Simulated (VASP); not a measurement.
Set up this calculation in VASP 6.6.1, as the native input.

```
Task                   : single point
Functional             : revPBE
Dispersion             : D4
Potentials or basis    : VASP PAW PBE potentials, release 64 (Sn_d, S)
Cutoff                 : 500 eV
k mesh                 : 3 × 7 × 6
Occupations            : fermi-dirac, width 0.05 eV
Spin                   : no spin polarisation
Dipole correction      : no
Further INCAR settings : ALGO = Normal; EDIFF = 1e-06; NBANDS = 50
```

The structure of SnS lies in POSCAR:

```
SnS
1.0
   11.1082688899      0.0000000000      0.0000000000
    0.0000000000      3.9943779993      0.0000000000
    0.0000000000      0.0000000000      4.2156262944
Sn S
4 4
Direct
    0.8822146618      0.7500000000      0.8971095082
    0.6177853382      0.2500000000      0.3971095082
    0.3822146618      0.7500000000      0.6028904918
    0.1177853382      0.2500000000      0.1028904918
    0.1471011345      0.7500000000      0.5221308216
    0.3528988655      0.2500000000      0.0221308216
    0.6471011345      0.7500000000      0.9778691784
    0.8528988655      0.2500000000      0.4778691784
```

These files were run (other wordings do the same):

INCAR

```
SYSTEM = SnS
ALGO = Normal
EDIFF = 1E-6
ENCUT = 500
GGA = RE
GGA_COMPAT = .FALSE.
ISIF = 2
ISMEAR = -1
IVDW = 13
LASPH = .TRUE.
LCHARG = .FALSE.
LREAL = .FALSE.
LWAVE = .FALSE.
NBANDS = 50
NELM = 120
PREC = Accurate
SIGMA = 0.05
```

KPOINTS

```
k-points
0
G
  3 7 6
  0 0 0
```

Potentials or basis: VASP PAW PBE potentials, release 64 (Sn_d, S).

Launch:

```bash
$ cat potpaw_PBE.64/Sn_d/POTCAR potpaw_PBE.64/S/POTCAR > POTCAR
$ mpirun -np 1 vasp_std > vasp.out
```

Results of the run:

* Pressure: -0.1 GPa
* Largest force: 0.005 eV/Å
* Band gap on the k mesh: 0.75 eV (least direct gap 0.82 eV)
* Dispersion energy per atom: -0.656 eV

Caveat: semilocal functionals underestimate gaps, and a narrow one can read as zero; the PAW data sets were made with another functional, which shifts forces and pressure a little; spin-orbit coupling is left out, which moves the levels of the heavy elements.

It took 4.6 min on 1 thread of Oxide Virtual Turin-like Processor, with other jobs on the host, peak memory 0.34 GiB.
